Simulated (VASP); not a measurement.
# Y4Sb2O (P1) in VASP: single point with PBE

Aim: the single point of Y4Sb2O with PBE.

All numbers are computed with VASP 6.6.1; they aren't measurements. Logs are shortened: lines on timing, memory, paths and dates and some standing lists are left out, and cuts for length are marked.

### Step 1. The cell of the first run

The typed cell holds 7 atoms: a = 4.360 Å, b = 4.684 Å, c = 8.504 Å, α = 74.71°, β = 78.37°, γ = 90.53°.

### Step 2. Single point, PBE

File INCAR:

```
SYSTEM = Y4Sb2O
PREC = Accurate ; ENCUT = 520
EDIFF = 1E-6 ; ISMEAR = -1
SIGMA = 0.1 ; LREAL = .FALSE.
LASPH = .TRUE. ; NELM = 120
ALGO = Normal ; ISIF = 2
LWAVE = .FALSE. ; LCHARG = .FALSE.
GGA = PE ; NBANDS = 39
GGA_COMPAT = .FALSE.
```

File KPOINTS:

```
regular mesh
0
G
  4 3 2
  0 0 0
```

File POSCAR:

```
Y4Sb2O
1.0
   -0.0212090000      4.3580740000      0.1238670000
    4.6839590000     -0.0212090000      0.0232920000
    2.2906830000      1.9520290000     -7.9539300000
Y O Sb
4 1 2
Direct
    0.5018502337     -0.0110288962      0.9999675378
    1.0058547199      0.4976604764      0.9961622386
    0.3685201002      0.3067484909      0.3403817063
    0.6486763960      0.6651324351      0.6554969510
    0.5020212669      0.4829148825      1.0173349428
    0.1426637819      0.1299453380      0.7152622693
    0.8609281714      0.8227290253      0.2969692459
```

Potentials or basis: VASP PAW PBE potentials, release 64 (Y_sv, O, Sb).

Run with:

```bash
> cat potpaw_PBE.64/Y_sv/POTCAR potpaw_PBE.64/O/POTCAR potpaw_PBE.64/Sb/POTCAR > POTCAR
> mpirun -np 1 vasp_std > vasp.out
```

OUTCAR:

```text
SYSTEM = Y4Sb2O
   PREC = Accurate
   ENCUT = 520
   EDIFF = 1E-6
   ISMEAR = -1
   LREAL = .FALSE.
   LASPH = .TRUE.
   NELM = 120
   ISIF = 2
   GGA = PE

 ion  position               nearest neighbor table
   1  0.502  0.989  1.000-   5 2.34   5 2.36   6 3.07   2 3.15   7 3.16   2 3.20   2 3.22   2 3.23
                             6 3.24   7 3.30   3 3.54   4 3.59   4 3.65   3 3.65
   2  0.006  0.498  0.996-   5 2.17   5 2.21   1 3.15   1 3.20   1 3.22   1 3.23   6 3.24   6 3.26
                             7 3.27   7 3.46   4 3.48   4 3.51   3 3.52   3 3.52
   3  0.369  0.307  0.340-   5 2.59   6 3.02   7 3.11   7 3.18   7 3.29   7 3.29   2 3.52   2 3.52
                             1 3.54   1 3.65   4 3.85   4 3.89   4 4.27   4 4.35
   4  0.649  0.665  0.655-   7 2.89   5 2.90   6 3.18   6 3.19   6 3.25   6 3.32   2 3.48   2 3.51
                             1 3.59   1 3.65   3 3.85   3 3.89   3 4.27   3 4.35
   5  0.502  0.483  0.017-   2 2.17   2 2.21   1 2.34   1 2.36   3 2.59   4 2.90
   6  0.143  0.130  0.715-   3 3.02   1 3.07   4 3.18   4 3.19   2 3.24   1 3.24   4 3.25   2 3.26
                             4 3.32
   7  0.861  0.823  0.297-   4 2.89   3 3.11   1 3.16   3 3.18   2 3.27   3 3.29   3 3.29   1 3.30
                             2 3.46

  LATTYP: Found a triclinic cell.
 ALAT       =     4.3598855312
 B/A-ratio  =     1.4744872339
 C/A-ratio  =     2.0118984174
 COS(alpha) =     0.0017319760
 COS(beta)  =     0.2966903392
 COS(gamma) =     0.6849411229

  Lattice vectors:

 A1 = (  -0.0212090000,   4.3580740000,   0.1238670000)
 A2 = (  -4.7051680000,   4.3792830000,   0.1005750000)
 A3 = (   2.3720670000,   2.3848360000,   8.1010890000)

Analysis of symmetry for initial positions (statically):
=====================================================================
 Subroutine PRICEL returns:
 Original cell was already a primitive cell.

 Routine SETGRP: Setting up the symmetry group for a
 triclinic supercell.

 Subroutine GETGRP returns: Found  1 space group operations
 (whereof  1 operations were pure point group operations)
 out of a pool of  2 trial point group operations.

The static configuration has the point symmetry C_1 .

Analysis of symmetry for dynamics (positions and initial velocities):
=====================================================================
 Subroutine PRICEL returns:
 Original cell was already a primitive cell.

 Routine SETGRP: Setting up the symmetry group for a
 triclinic supercell.

 Subroutine GETGRP returns: Found  1 space group operations
 (whereof  1 operations were pure point group operations)
 out of a pool of  2 trial point group operations.

The dynamic configuration has the point symmetry C_1 .
[... 104 lines left out ...]
   ISIF   =      2    stress and relaxation
   ISYM   =      2    0-nonsym 1-usesym 2-fastsym
   POTIM  = 0.5000    time-step for ionic-motion
   TEBEG  =    0.0;   TEEND  =   0.0 temperature during run
   PSTRESS=    0.0 pullay stress
   NELECT =      60.0000    total number of electrons
   NUPDOWN=      -1.0000    fix difference up-down
   EMIN   =  10.00;   EMAX   =-10.00  energy-range for DOS
   EFERMI =   0.00;   METHOD = LEGACY
   ISMEAR =    -1;   SIGMA  =   0.10  broadening in eV -4-tet -1-fermi 0-gaus
   EFERMI_NEDOS =   21; number of points for ismear=-14 and -15
   IALGO  =     38    algorithm
   IMIX   =      4    mixing-type and parameters
     AMIX     =   0.40;   BMIX     =  1.00
     AMIX_MAG =   1.60;   BMIX_MAG =  1.00
  volume/ion in A,a.u.               =      23.39       157.85
  Fermi-wavevector in a.u.,A,eV,Ry     =   1.171513  2.213838 18.673213  1.372442
  Thomas-Fermi vector in A             =   2.307956
   LORBIT       =      0    0 simple, 1 ext, 2 COOP (PROOUT), +10 PAW based schemes
   GGA     = PE    functional components
   LHFCALC =     F    Hartree Fock is set to
   AEXX    =    0.0000 exact exchange contribution
   IVDW    =     0    specifies the selected vdW correction
   LEPSILON=     F    determine dielectric tensor
   LRPA    =     F    only Hartree local field effects (RPA)
 non-spin polarized calculation
  energy-cutoff  :      520.00
  volume of cell :      163.73
 maximum number of plane-waves:      4440
   NGX = 17   NGY = 17   NGZ = 31

 number of electron      59.9999997 magnetization

 Free energy of the ion-electron system (eV)
  ---------------------------------------------------
  ext. energy  EPLUGINS =         0.00000000
  ---------------------------------------------------
  free energy    TOTEN  =       -48.88712128 eV

  energy without entropy =      -48.71260917  energy(sigma->0) =      -48.79986522

 E-fermi :   6.2400     XC(G=0): -10.3212

 val. band max:        6.1932668915   @ k =   0.2500   0.3333   0.5000
 cond. band min:       6.2550776145   @ k =   0.2500  -0.0000  -0.0000
 fundamental gap:      0.0618107230
 Fermi energy:         6.2399546794

 k-point     1 :       0.0000    0.0000    0.0000
  band No.  band energies     occupation
      1     -36.9382      2.00000
      2     -36.8692      2.00000
      3     -36.5379      2.00000
      4     -36.3286      2.00000
      5     -17.1277      2.00000
      6     -17.0852      2.00000
[... 577 lines left out ...]
     38       8.7413      0.00000
     39       9.2434      0.00000

------------------------ aborting loop because EDIFF is reached ----------------------------------------

  FORCE on cell =-STRESS in cart. coord.  units (eV):
  Direction    XX          YY          ZZ          XY          YZ          ZX
  --------------------------------------------------------------------------------------
  -------------------------------------------------------------------------------------
  Total       -0.3736118      6.6686800      5.6433311      0.4697197     -1.4861667     -0.6067449
  in kB       -3.6559194     65.2553214     55.2219307      4.5963689    -14.5426506     -5.9372074
  external PRESSURE =      38.9404442 kB  Pullay stress =       0.0000000 kB

 VOLUME and BASIS-vectors are now :
 -----------------------------------------------------------------------------
  energy-cutoff  :      520.00
  volume of cell :      163.73
      direct lattice vectors                 reciprocal lattice vectors
    -0.021209000  4.358074000  0.123867000     0.000752620  0.227867211  0.056139219
     4.683959000 -0.021209000  0.023292000     0.213186978 -0.000702641  0.061224101
     2.290683000  1.952029000 -7.953930000     0.000636010  0.003546531 -0.124670468

 POSITION                                       TOTAL-FORCE (eV/Angst)
 -----------------------------------------------------------------------------------
      6.91227      4.11809     -7.86847         0.159502      0.218722     -0.259906
      4.61279      1.95950     -7.91109        -0.275377      0.229000     -0.005153
      2.20869      2.26397     -2.65458        -0.011054     -0.395663     -0.042882
      4.60323      4.09242     -5.11793        -0.090621      0.157722     -0.549486
      2.29101      2.21144     -0.06445        -0.149486     -0.331689      0.025168
      2.24407      2.01520     -5.66845         0.086597     -0.417203     -0.210913
      4.51563      4.31423     -2.23627         0.280439      0.539111      1.043172
 -----------------------------------------------------------------------------------
    total drift:                               -0.000021      0.000176      0.000192

  FREE ENERGIE OF THE ION-ELECTRON SYSTEM (eV)
  ---------------------------------------------------
  free  energy   TOTEN  =       -48.8871212777 eV

  energy  without entropy=      -48.7126091675  energy(sigma->0) =      -48.79986522
```

Wall time 55 s (1 thread of Intel Xeon 8481C, shared host); peak memory 0.31 GiB.

Results:

| Property | Result |
| --- | --- |
| Free energy | -48.8871 eV |
| Pressure | 3.9 GPa |
| Largest force | 1.207 eV/Å |
| Band gap on the k mesh | zero (bands 30 and 31 overlap by 0.91 eV) |

Forces in eV/Å, atoms in the order of the input:
```
Y    0.160  0.219 -0.260
Y   -0.275  0.229 -0.005
Y   -0.011 -0.396 -0.043
Y   -0.091  0.158 -0.549
O   -0.149 -0.332  0.025
Sb   0.087 -0.417 -0.211
Sb   0.280  0.539  1.043
```

Levels at points of the mesh, in eV from the Fermi level:
```csv
k point,band 26,band 27,band 28,band 29,band 30,band 31,band 32,band 33,band 34,band 35
"(0.00, 0.00, 0.00)",-1.74,-1.66,-1.17,-1.02,-0.79,-0.67,-0.54,-0.30,0.19,1.44
"(0.50, 0.00, 0.00)",-3.05,-2.69,-2.55,-0.22,-0.20,0.75,1.16,1.40,1.54,1.85
"(0.00, 0.00, 0.50)",-2.26,-1.80,-1.36,-1.25,-1.00,-0.85,0.29,0.61,1.08,1.24
"(0.50, 0.00, 0.50)",-2.92,-2.87,-2.83,-0.16,-0.06,0.53,1.10,1.12,1.60,1.84
```

Caveat: the k points lie up to 0.46 Å⁻¹ apart, too coarse for converged energies and pressures of a metal; spin-orbit coupling is left out, which moves the levels of the heavy elements; forces of over 1 eV/Å act on the atoms, so gaps and moduli don't describe the material at rest.

The gap in the log of VASP goes by the Fermi energy; the results here count the filled bands.